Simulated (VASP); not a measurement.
Set up this calculation in VASP 6.6.1, as the native input.

```
Task                   : single point
Functional             : r2SCAN
Potentials or basis    : VASP PAW PBE potentials, release 64 (Li_sv, Nb_sv, O)
Cutoff                 : 520 eV
k mesh                 : 6 × 6 × 6
Occupations            : fermi-dirac, width 0.1 eV
Spin                   : no spin polarisation
Dipole correction      : no
Further INCAR settings : ALGO = Normal; EDIFF = 1e-07; NBANDS = 45
```

LiNbO3:

```
CELL_PARAMETERS angstrom
2.62523 1.51568 4.62200
-2.62523 1.51568 4.62200
0.00000 -3.03135 4.62200
ATOMIC_POSITIONS crystal
Li 0.28750 0.28750 0.28750
Li 0.78750 0.78750 0.78750
Nb 0.01280 0.01280 0.01280
Nb 0.51280 0.51280 0.51280
O 0.14090 0.36260 0.74640
O 0.74640 0.14090 0.36260
O 0.36260 0.74640 0.14090
O 0.24640 0.86260 0.64090
O 0.86260 0.64090 0.24640
O 0.64090 0.24640 0.86260
```

These files were run (other wordings do the same):

POSCAR

```
LiNbO3
1.0
    2.6252281400      1.5156792800      4.6220043900
   -2.6252281400      1.5156792800      4.6220043900
    0.0000000000     -3.0313485700      4.6220043900
Li Nb O
2 2 6
Direct
    0.2875000000      0.2875000000      0.2875000000
    0.7875000000      0.7875000000      0.7875000000
    0.0128000000      0.0128000000      0.0128000000
    0.5128000000      0.5128000000      0.5128000000
    0.1409000000      0.3626000000      0.7464000000
    0.7464000000      0.1409000000      0.3626000000
    0.3626000000      0.7464000000      0.1409000000
    0.2464000000      0.8626000000      0.6409000000
    0.8626000000      0.6409000000      0.2464000000
    0.6409000000      0.2464000000      0.8626000000
```

INCAR.step1

```
PREC     = Accurate       # precision mode
ENCUT    = 520            # plane-wave cutoff, eV
ISMEAR   = -1             # smearing method
SIGMA    = 0.1            # smearing width, eV
LREAL    = F              # projectors in reciprocal space
LASPH    = T              # aspherical terms in the spheres
NELM     = 80             # most SCF steps
NBANDS   = 45             # bands
GGA      = PE             # functional
ALGO     = Normal         # electronic algorithm
EDIFF    = 1E-4           # SCF threshold, eV
LWAVE    = T              # write WAVECAR
LCHARG   = F              # write CHGCAR
```

INCAR.step2

```
PREC     = Accurate       # precision mode
ENCUT    = 520            # plane-wave cutoff, eV
EDIFF    = 1E-7           # SCF threshold, eV
ISMEAR   = -1             # smearing method
SIGMA    = 0.1            # smearing width, eV
LREAL    = F              # projectors in reciprocal space
LASPH    = T              # aspherical terms in the spheres
NELM     = 80             # most SCF steps
ALGO     = Normal         # electronic algorithm
ISIF     = 2              # what is computed and relaxed
LWAVE    = F              # write WAVECAR
LCHARG   = F              # write CHGCAR
METAGGA  = R2SCAN         # meta-GGA
LMIXTAU  = T            
NBANDS   = 45             # bands
ISTART   = 1
```

KPOINTS

```
Automatic mesh
0
Gamma
  6 6 6
```

Potentials or basis: VASP PAW PBE potentials, release 64 (Li_sv, Nb_sv, O).

Run with:

```bash
$ cat potpaw_PBE.64/Li_sv/POTCAR potpaw_PBE.64/Nb_sv/POTCAR potpaw_PBE.64/O/POTCAR > POTCAR
$ cp INCAR.step1 INCAR
$ mpirun -np 1 vasp_std > vasp.out
$ cp INCAR.step2 INCAR
$ mpirun -np 1 vasp_std > vasp.out
```

It gave:

* Largest force: 0.477 eV/Å
* Band gap on the k mesh: 3.41 eV (least direct gap 3.42 eV)

Caveat: the PAW data sets were made with another functional, which shifts forces and pressure a little.

Wall time 13 min on 1 thread of Intel(R) Xeon(R) Platinum 8488C (Sapphire Rapids), with other jobs on the host, peak memory 0.36 GiB.
